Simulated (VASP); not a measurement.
**Sr: single point with LDA**

Sr:

```xyz
2
Lattice="4.3385 0.0000 0.0000 -2.1693 3.7573 0.0000 0.0000 0.0000 7.0967" Properties=species:S:1:pos:R:3 pbc="T T T"
Sr    0.0000    2.5049    1.7742
Sr    2.1693    1.2524    5.3225
```

This isn't the form of Sr at room conditions, which is fcc.

- Program: VASP 6.6.1
- Task: single point
- Functional: LDA
- Potentials or basis: VASP PAW LDA potentials, release 64 (Sr_sv)
- Cutoff: 520 eV
- k mesh: 10 × 10 × 5
- Occupations: fermi-dirac, width 0.08 eV
- Spin: no spin polarisation

* Pressure: -1.7 GPa
* Band gap on the k mesh: zero (bands 10 and 11 overlap by 0.12 eV)

Levels at points of the mesh, in eV from the Fermi level:
```tsv
k point	band 8	band 9	band 10	band 11	band 12	band 13
(0.00, 0.00, 0.00)	-18.55	-3.59	-1.16	0.06	2.14	2.15
(0.50, 0.00, 0.00)	-18.57	-1.14	-0.53	0.09	0.23	1.24
```

Wall time 71 s on 1 thread of AMD EPYC 7R13 Processor (Zen 3), on a shared host, peak memory 0.19 GiB.
